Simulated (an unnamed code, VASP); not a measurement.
**Ga2O3: VASP beside the unnamed code**

```
Ga O
1.0
     6.22743   -1.54176    0.01149
     6.22743    1.54176    0.01149
    -1.40272    0.00000    5.70769
Ga O
4 6
Direct
  0.08991 0.08991 0.79472
  0.91009 0.91009 0.20528
  0.65850 0.65850 0.31420
  0.34150 0.34150 0.68580
  0.16349 0.16349 0.10921
  0.83651 0.83651 0.89079
  0.17370 0.17370 0.56436
  0.82630 0.82630 0.43564
  0.49602 0.49602 0.25668
  0.50398 0.50398 0.74332
```

Alike in both runs: functional PBE; k mesh 10 × 10 × 6; occupations gaussian, width 0.02 eV; no spin polarisation.

The unnamed code relaxed the structure, and its values are those at the end. VASP's run is a single point on that final structure, the one shown.

|  | VASP | unnamed code |
| --- | --- | --- |
| version | VASP 6.6.1 | unnamed code |
| potentials or method | VASP PAW PBE potentials, release 64 (Ga_d, O) | scalar-relativistic, plane waves, PAW |
| plane-wave cutoff (eV) | 600 | 420 |
| valence electrons in the cell | 88 | 88 |

The unnamed code gave:

| Property | Result |
| --- | --- |
| gap on the k mesh at the Fermi level (eV) | 2.01 |
| least direct gap on the mesh (eV) | 2.03 |
| pressure (GPa) | 0.0 |
| rms of the force components (eV/Å) | 0.001 |

Task: What did VASP give for the same quantities?

Result: gap on the k mesh at the Fermi level (eV): 1.99; least direct gap on the mesh (eV): 2.02; pressure (GPa): 0.3; rms of the force components (eV/Å): 0.008.

How long it took:

- unnamed code: 98 s of wall time on 2 threads of an Intel Xeon Platinum 8488C (Sapphire Rapids), started by `dft run input.yaml --threads 2 --pin off --max-ram 5120MiB --backend cpu --events-out ev --progress --plain --runs-dir out`.

Each time is that of a single run on a host shared with other jobs, which can slow it. The unnamed code's time covers its whole relaxation, of 6 steps. The unnamed code was a development build.
